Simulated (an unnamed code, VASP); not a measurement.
## Two plane-wave programs on Pt

Contents of INCAR:

```
  PREC = Accurate
  ENCUT = 500
  EDIFF = 1E-7
  ISMEAR = 0
  SIGMA = 0.1
  LREAL = F
  LASPH = T
  NELM = 120
  ALGO = Normal
  ISIF = 3
  LWAVE = F
  LCHARG = F
  GGA = PS
  IBRION = 2
  NSW = 100
  EDIFFG = -0.002
  GGA_COMPAT = F
  NELMIN = 4
```

File KPOINTS:

```
regular mesh
0
Gamma
  18 18 18
```

File POSCAR:

```
Pt
1.0
    0.0000000000      1.9600000000      1.9600000000
    1.9600000000      0.0000000000      1.9600000000
    1.9600000000      1.9600000000      0.0000000000
Pt
1
Direct
    0.0000000000      0.0000000000      0.0000000000
```

Input for the unnamed code:

```yaml
crystal:
  lattice:
    - [0.0, 1.96, 1.96]
    - [1.96, 0.0, 1.96]
    - [1.96, 1.96, 0.0]
  atoms:
    - { symbol: Pt, position: [0.0, 0.0, 0.0] }
basis:
  ecutwfc: 420
kpoints:
  mp_grid: { grid: [18, 18, 18] }
hamiltonian:
  xc: pbesol
  pseudopotentials: { kind: paw, paw: { folder: soft_1 } }
scf:
  occupations: { method: gaussian, width: 0.1 }
output:
  forces: true
  stress: true
  eigenvalues: true
relax:
  adjacent_minimum: "off"
  f_tol: 0.002
  max_steps: 80
  cell: { stress_tol: 0.02 }
```

Alike in both runs: task relaxation of cell and atoms; functional PBEsol; k mesh 18 × 18 × 18; occupations gaussian, width 0.1 eV; no spin polarisation.

```csv
,VASP,unnamed code
version,VASP 6.6.1,unnamed code
potentials or method,"VASP PAW PBE potentials, release 64 (Pt)","scalar-relativistic, plane waves, PAW"
plane-wave cutoff (eV),500,420
valence electrons in the cell,10,18
```

The unnamed code gave:

| Property | Result |
| --- | --- |
| gap on the k mesh at the Fermi level, each at its own relaxed structure (eV) | none |
| relaxed volume (Å³/atom) | 15.04 |
| relaxed length of the cell vector where the two differ most in proportion (Å) | 2.770 |

Estimate VASP's values.

gap on the k mesh at the Fermi level, each at its own relaxed structure (eV): none; relaxed volume (Å³/atom): 15.01; relaxed length of the cell vector where the two differ most in proportion (Å): 2.769.

VASP's potentials were made for PBE, not for PBEsol, and the unnamed code warns of the same on its side. A gap of «none» marks a metal or a gap that the smearing closes. VASP's potentials hold 10 valence electrons a cell and the unnamed code's 18, so a difference there can come from the potentials and not from the codes.

Spin-orbit coupling is off throughout.

Cost of the runs:

|  | unnamed code | VASP |
| --- | --- | --- |
| wall time | 3.1 s | not given |
| run on | 4 threads | 1 core |
| processor | Intel Xeon Platinum 8375C (Ice Lake) | Intel Xeon 8481C |
| launch command | `dft run input.yaml --threads 4 --pin off --max-ram 10240MiB --backend cpu --events-out ev --progress --plain --runs-dir out` | `mpirun -np 1 vasp_std > vasp.out` |

Each run was timed once on a host shared with other jobs, which can slow it. The unnamed code's time covers its whole relaxation, of 4 steps. The unnamed code was a development build. These times show the scale of the cost.
